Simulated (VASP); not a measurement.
# KLaSe2 (I4_1/amd) in VASP: a series of runs

KLaSe2 is run at these levels: r2SCAN, PBE; tasks: single point.

Everything below comes from runs of VASP 6.6.1. Logs are shortened: lines on timing, memory, paths and dates and some standing lists are left out, and cuts for length are marked.

## Step 1: The cell of the first run

Symmetry: I4_1/amd, No. 141, tetragonal system. The conventional cell has a = 6.237 Å, b = 6.237 Å, c = 12.941 Å, α = 90.00°, β = 90.00°, γ = 90.00°. Within 4.1 Å of K (site symmetry -4m2) lie 6 Se at 3.13 to 3.49 Å. Within 3.9 Å of Se (site symmetry 2mm) lie 3 La at 2.98 to 3.13 Å and 3 K at 3.13 to 3.49 Å. La (site symmetry -4m2) has 6 Se at 2.98 to 3.13 Å within 3.9 Å.

## Step 2: Single point, r2SCAN

Contents of POSCAR:

```
KLaSe2
1.0
   -3.1185576138      3.1185576138      6.4705840252
    3.1185576138     -3.1185576138      6.4705840252
    3.1185576138      3.1185576138     -6.4705840252
K Se La
2 4 2
Direct
    0.7500000000      0.2500000000      0.5000000000
    0.0000000000      0.0000000000      0.0000000000
    0.4802870157     -0.0197129843      0.5000000000
    0.7302870157      0.7302870157      0.0000000000
    0.0197129843      0.5197129843      0.5000000000
    0.2697129843      0.2697129843      0.0000000000
    0.2500000000      0.7500000000      0.5000000000
    0.5000000000      0.5000000000      0.0000000000
```

Contents of INCAR.step1:

```
SYSTEM = KLaSe2
ALGO = Normal ; EDIFF = 1E-4
ENCUT = 520 ; GGA = PE
ISMEAR = -1 ; LASPH = .True.
LCHARG = .False. ; LREAL = .False.
LWAVE = .True. ; NBANDS = 42
NELM = 60 ; PREC = Accurate
SIGMA = 0.02
```

Contents of INCAR.step2:

```
SYSTEM = KLaSe2
ALGO = Normal ; EDIFF = 1E-6
ENCUT = 520 ; ISIF = 2
ISMEAR = -1 ; ISTART = 1
LASPH = .True. ; LCHARG = .False.
LMIXTAU = .True. ; LREAL = .False.
LWAVE = .False. ; METAGGA = R2SCAN
NBANDS = 42 ; NELM = 60
PREC = Accurate ; SIGMA = 0.02
```

Contents of KPOINTS:

```
k-points
0
Gamma
  6 6 6
  0 0 0
```

Potentials or basis: VASP PAW PBE potentials, release 64 (K_sv, Se, La).

Started as:

```console
cat potpaw_PBE.64/K_sv/POTCAR potpaw_PBE.64/Se/POTCAR potpaw_PBE.64/La/POTCAR > POTCAR
cp INCAR.step1 INCAR
mpirun -np 1 vasp_std > vasp.out
cp INCAR.step2 INCAR
mpirun -np 1 vasp_std > vasp.out
```

OUTCAR:

```text
SYSTEM = KLaSe2
   EDIFF = 1E-6
   ENCUT = 520
   ISIF = 2
   ISMEAR = -1
   ISTART = 1
   LASPH = .True.
   LREAL = .False.
   METAGGA = R2SCAN
   NELM = 60
   PREC = Accurate

 ion  position               nearest neighbor table
   1  0.750  0.250  0.500-   6 3.13   4 3.13   6 3.13   4 3.13
   2  0.000  0.000  0.000-   5 3.13   3 3.13   5 3.13   3 3.13
   3  0.480  0.980  0.500-   7 2.98   8 3.13   2 3.13   2 3.13   8 3.13
   4  0.730  0.730  0.000-   8 2.98   1 3.13   7 3.13   1 3.13   7 3.13
   5  0.020  0.520  0.500-   7 2.98   2 3.13   8 3.13   2 3.13   8 3.13
   6  0.270  0.270  0.000-   8 2.98   7 3.13   1 3.13   7 3.13   1 3.13
   7  0.250  0.750  0.500-   3 2.98   5 2.98   4 3.13   6 3.13   6 3.13   4 3.13
   8  0.500  0.500  0.000-   4 2.98   6 2.98   5 3.13   3 3.13   5 3.13   3 3.13

  LATTYP: Found a body centered tetragonal cell.
 ALAT       =     6.2371152276
 C/A-ratio  =     2.0748643529

  Lattice vectors:

 A1 = (  -3.1185576138,   3.1185576138,   6.4705840252)
 A2 = (   3.1185576138,  -3.1185576138,   6.4705840252)
 A3 = (   3.1185576138,   3.1185576138,  -6.4705840252)

Analysis of symmetry for initial positions (statically):
=====================================================================
 Subroutine PRICEL returns:
 Original cell was already a primitive cell.

 Routine SETGRP: Setting up the symmetry group for a
 body centered tetragonal supercell.

 Subroutine GETGRP returns: Found 16 space group operations
 (whereof  8 operations were pure point group operations)
 out of a pool of 16 trial point group operations.

The static configuration has the point symmetry D_2d.
 The point group associated with its full space group is D_4h.

Analysis of symmetry for dynamics (positions and initial velocities):
=====================================================================
 Subroutine PRICEL returns:
 Original cell was already a primitive cell.

 Routine SETGRP: Setting up the symmetry group for a
 body centered tetragonal supercell.

 Subroutine GETGRP returns: Found 16 space group operations
 (whereof  8 operations were pure point group operations)
 out of a pool of 16 trial point group operations.

The dynamic configuration has the point symmetry D_2d.
 The point group associated with its full space group is D_4h.

 Subroutine INISYM returns: Found 16 space group operations
 (whereof  8 operations are pure point group operations),
 and found     1 'primitive' translations

----------------------------------------------------------------------------------------

                                     Primitive cell

  volume of cell :     251.7161

  direct lattice vectors                    reciprocal lattice vectors
    -3.118557614  3.118557614  6.470584025     0.000000000  0.160330532  0.077272778
     3.118557614 -3.118557614  6.470584025     0.160330532  0.000000000  0.077272778
     3.118557614  3.118557614 -6.470584025     0.160330532  0.160330532  0.000000000

  length of vectors
     7.830661582  7.830661582  7.830661582     0.177980228  0.177980228  0.226741612

  position of ions in fractional coordinates (direct lattice)
     0.750000000  0.250000000  0.500000000
     0.000000000  0.000000000  0.000000000
     0.480287016  0.980287016  0.500000000
     0.730287016  0.730287016  0.000000000
     0.019712984  0.519712984  0.500000000
     0.269712984  0.269712984  0.000000000
     0.250000000  0.750000000  0.500000000
     0.500000000  0.500000000  0.000000000

  ion indices of the primitive-cell ions
   primitive index   ion index
                 1           1
                 2           2
                 3           3
                 4           4
                 5           5
                 6           6
                 7           7
                 8           8

----------------------------------------------------------------------------------------

 KPOINTS: k-points

Automatic generation of k-mesh.
 Grid dimensions read from file:
 generate k-points for:    6    6    6

 Generating k-lattice:

  Cartesian coordinates                     Fractional coordinates (reciprocal lattice)
     0.000000000  0.026721755  0.012878796     0.166666667  0.000000000 -0.000000000
     0.026721755  0.000000000  0.012878796     0.000000000  0.166666667 -0.000000000
     0.026721755  0.026721755  0.000000000     0.000000000  0.000000000  0.166666667

  Length of vectors
     0.029663371  0.029663371  0.037790269

  Shift w.r.t. Gamma in fractional coordinates (k-lattice)
     0.000000000  0.000000000  0.000000000

 Subroutine IBZKPT returns following result:
 ===========================================

 Found     30 irreducible k-points:

 Following reciprocal coordinates:
            Coordinates               Weight
  0.000000  0.000000  0.000000      1.000000
  0.166667 -0.000000  0.000000      8.000000
  0.333333  0.000000  0.000000      8.000000
  0.500000 -0.000000  0.000000      4.000000
  0.166667  0.166667  0.000000      8.000000
  0.333333  0.166667  0.000000     16.000000
[... 16 lines left out ...]
 -0.333333 -0.333333  0.166667      8.000000
 -0.166667 -0.333333  0.166667      8.000000
 [... further k-points ...]
   k-points           NKPTS =     30   k-points in BZ     NKDIM =     30   number of bands    NBANDS=     42
   number of dos      NEDOS =    301   number of ions     NIONS =      8
   total plane-waves  NPLWV = 216000
   dimension x,y,z NGX =    60 NGY =   60 NGZ =   60
   dimension x,y,z NGXF=   120 NGYF=  120 NGZF=  120
   ions per type =               2   4   2
   NGX,Y,Z   is equivalent  to a cutoff of  12.74, 12.74, 12.74 a.u.
   NGXF,Y,Z  is equivalent  to a cutoff of  25.48, 25.48, 25.48 a.u.
 SYSTEM =  KLaSe2
   PREC   = accura    normal or accurate (medium, high low for compatibility)
   ISTART =      1    job   : 0-new  1-cont  2-samecut
   ICHARG =      0    charge: 1-file 2-atom 10-const
   ISPIN  =      1    spin polarized calculation?
   LNONCOLLINEAR =      F non collinear calculations
   LSORBIT =      F    spin-orbit coupling
   LASPH  =      T    aspherical Exc in radial PAW
   ENCUT  =  520.0 eV  38.22 Ry    6.18 a.u.  14.56 14.56 14.56*2*pi/ulx,y,z
   NELM   =     60;   NELMIN=  2; NELMDL=  0     # of ELM steps
   EDIFF  = 0.1E-05   stopping-criterion for ELM
   LREAL  =      F    real-space projection
   EDIFFG = 0.1E-04   stopping-criterion for IOM
   NSW    =      0    number of steps for IOM
   IBRION =     -1    ionic relax: 0-MD 1-quasi-New 2-CG
   NFREE  =      0    steps in history (QN), initial steepest desc. (CG)
   ISIF   =      2    stress and relaxation
   ISYM   =      2    0-nonsym 1-usesym 2-fastsym
   POTIM  = 0.5000    time-step for ionic-motion
   TEBEG  =    0.0;   TEEND  =   0.0 temperature during run
   PSTRESS=    0.0 pullay stress
   NELECT =      64.0000    total number of electrons
   NUPDOWN=      -1.0000    fix difference up-down
   EMIN   =  10.00;   EMAX   =-10.00  energy-range for DOS
   EFERMI =   0.00;   METHOD = LEGACY
   ISMEAR =    -1;   SIGMA  =   0.02  broadening in eV -4-tet -1-fermi 0-gaus
   EFERMI_NEDOS =   21; number of points for ismear=-14 and -15
   IALGO  =     38    algorithm
   IMIX   =      4    mixing-type and parameters
     AMIX     =   0.40;   BMIX     =  1.00
     AMIX_MAG =   1.60;   BMIX_MAG =  1.00
  volume/ion in A,a.u.               =      31.46       212.33
  Fermi-wavevector in a.u.,A,eV,Ry     =   1.037125  1.959882 14.634814  1.075628
  Thomas-Fermi vector in A             =   2.171548
   LORBIT       =      0    0 simple, 1 ext, 2 COOP (PROOUT), +10 PAW based schemes
   METAGGA = R2SCAN    functional components
   LHFCALC =     F    Hartree Fock is set to
   AEXX    =    0.0000 exact exchange contribution
   IVDW    =     0    specifies the selected vdW correction
   LEPSILON=     F    determine dielectric tensor
   LRPA    =     F    only Hartree local field effects (RPA)
 non-spin polarized calculation
  energy-cutoff  :      520.00
  volume of cell :      251.72
 maximum number of plane-waves:      6808
 NGX is ok and might be reduce to    60
   NGX = 29   NGY = 29   NGZ = 29

 number of electron      63.9999999 magnetization

 Free energy of the ion-electron system (eV)
  ---------------------------------------------------
  ext. energy  EPLUGINS =         0.00000000
  ---------------------------------------------------
  free energy    TOTEN  =      -145.06709138 eV

  energy without entropy =     -145.06709138  energy(sigma->0) =     -145.06709138

 E-fermi :   2.4891     XC(G=0):  -9.0414

 val. band max:        1.9904058202   @ k =   0.0000   0.0000   0.0000
 cond. band min:       4.3450107206   @ k =   0.0000   0.0000   0.0000
 fundamental gap:      2.3546049004
 Fermi energy:         2.4891204126

 k-point     1 :       0.0000    0.0000    0.0000
  band No.  band energies     occupation
      1     -30.7591      2.00000
      2     -30.7409      2.00000
      3     -27.6151      2.00000
      4     -27.6093      2.00000
      5     -14.2105      2.00000
      6     -14.0672      2.00000
[... 34 lines left out ...]
     41       5.6806      0.00000
     42       5.7372      0.00000

 k-point     2 :       0.1667   -0.0000    0.0000
  band No.  band energies     occupation
      1     -30.7582      2.00000
      2     -30.7417      2.00000
      3     -27.6148      2.00000
      4     -27.6096      2.00000
      5     -14.2157      2.00000
      6     -14.1092      2.00000
[... 34 lines left out ...]
     41       5.6686      0.00000
     42       5.7214      0.00000

 k-point     3 :       0.3333    0.0000    0.0000
  band No.  band energies     occupation
      1     -30.7559      2.00000
      2     -30.7438      2.00000
      3     -27.6140      2.00000
      4     -27.6102      2.00000
      5     -14.2277      2.00000
      6     -14.1670      2.00000
[... 34 lines left out ...]
     41       5.6456      0.00000
     42       5.6658      0.00000

 k-point     4 :       0.5000   -0.0000    0.0000
  band No.  band energies     occupation
      1     -30.7544      2.00000
      2     -30.7452      2.00000
      3     -27.6136      2.00000
      4     -27.6107      2.00000
      5     -14.2339      2.00000
      6     -14.1924      2.00000
[... 844 lines left out ...]
     41       5.6530      0.00000
     42       5.6739      0.00000

 k-point    23 :      -0.3333   -0.3333    0.1667
  band No.  band energies     occupation
      1     -30.7539      2.00000
      2     -30.7460      2.00000
      3     -27.6134      2.00000
      4     -27.6109      2.00000
      5     -14.1907      2.00000
      6     -14.1482      2.00000
[... 34 lines left out ...]
     41       5.6801      0.00000
     42       5.6931      0.00000

 k-point    24 :      -0.1667   -0.3333    0.1667
  band No.  band energies     occupation
      1     -30.7560      2.00000
      2     -30.7439      2.00000
      3     -27.6141      2.00000
      4     -27.6103      2.00000
      5     -14.1946      2.00000
      6     -14.1196      2.00000
[... 34 lines left out ...]
     41       5.6726      0.00000
     42       5.7334      0.00000

 [... further k-points ...]
[... 5 lines left out ...]
  --------------------------------------------------------------------------------------
  -------------------------------------------------------------------------------------
  Total       -0.0371304     -0.0371304     -0.1810250      0.0000000      0.0000000      0.0000000
  in kB       -0.2363358     -0.2363358     -1.1522270      0.0000000      0.0000000      0.0000000
  external PRESSURE =      -0.5416329 kB  Pullay stress =       0.0000000 kB

 VOLUME and BASIS-vectors are now :
 -----------------------------------------------------------------------------
  energy-cutoff  :      520.00
  volume of cell :      251.72
      direct lattice vectors                 reciprocal lattice vectors
    -3.118557614  3.118557614  6.470584025     0.000000000  0.160330532  0.077272778
     3.118557614 -3.118557614  6.470584025     0.160330532  0.000000000  0.077272778
     3.118557614  3.118557614 -6.470584025     0.160330532  0.160330532  0.000000000

 POSITION                                       TOTAL-FORCE (eV/Angst)
 -----------------------------------------------------------------------------------
      0.00000      3.11856      3.23529         0.000000      0.000000     -0.000000
      0.00000      0.00000      0.00000         0.000000      0.000000     -0.000000
      3.11856      0.00000      6.21547        -0.000000     -0.000000     -0.012121
      0.00000      0.00000      9.45077         0.000000      0.000000     -0.012121
      3.11856      0.00000      0.25511        -0.000000     -0.000000      0.012121
      0.00000      0.00000      3.49040        -0.000000     -0.000000      0.012121
      3.11856      0.00000      3.23529         0.000000      0.000000     -0.000000
      0.00000      0.00000      6.47058         0.000000      0.000000     -0.000000
 -----------------------------------------------------------------------------------
    total drift:                               -0.000000     -0.000000      0.000000

  FREE ENERGIE OF THE ION-ELECTRON SYSTEM (eV)
  ---------------------------------------------------
  free  energy   TOTEN  =      -145.0670913808 eV

  energy  without entropy=     -145.0670913808  energy(sigma->0) =     -145.06709138
```

Run time: 35 min. Hardware: 1 thread of Intel Xeon Platinum 8488C (Sapphire Rapids), shared host; peak memory 0.77 GiB.

Results:

- Free energy: -145.0671 eV
- Pressure: -0.1 GPa
- Largest force: 0.012 eV/Å
- Band gap on the k mesh: 2.35 eV

Forces in eV/Å, atoms in the order of the input:
```
K    0.000  0.000  0.000
K    0.000  0.000  0.000
Se   0.000  0.000 -0.012
Se   0.000  0.000 -0.012
Se   0.000  0.000  0.012
Se   0.000  0.000  0.012
La   0.000  0.000  0.000
La   0.000  0.000  0.000
```

Stress tensor (GPa, compression positive):
```
-0.02  0.00  0.00
 0.00 -0.02  0.00
 0.00  0.00 -0.12
```

Levels at points of the mesh, in eV from the valence-band top:
| k point | band 30 | band 31 | band 32 | band 33 | band 34 | band 35 |
| --- | --- | --- | --- | --- | --- | --- |
| (0.00, 0.00, 0.00) | -0.06 | -0.06 | 0.00 | 2.35 | 3.24 | 3.24 |
| (0.50, 0.00, 0.00) | -0.44 | -0.35 | -0.22 | 3.10 | 3.35 | 3.46 |
| (0.50, 0.50, 0.00) | -0.74 | -0.19 | -0.19 | 3.45 | 3.45 | 3.51 |
| (0.50, 0.50, 0.50) | -0.35 | -0.15 | -0.15 | 2.75 | 2.75 | 2.87 |

Caveat: the PAW data sets were made with another functional, which shifts forces and pressure a little; spin-orbit coupling is left out, which moves the levels of the heavy elements.

[end of part 1 of 3]
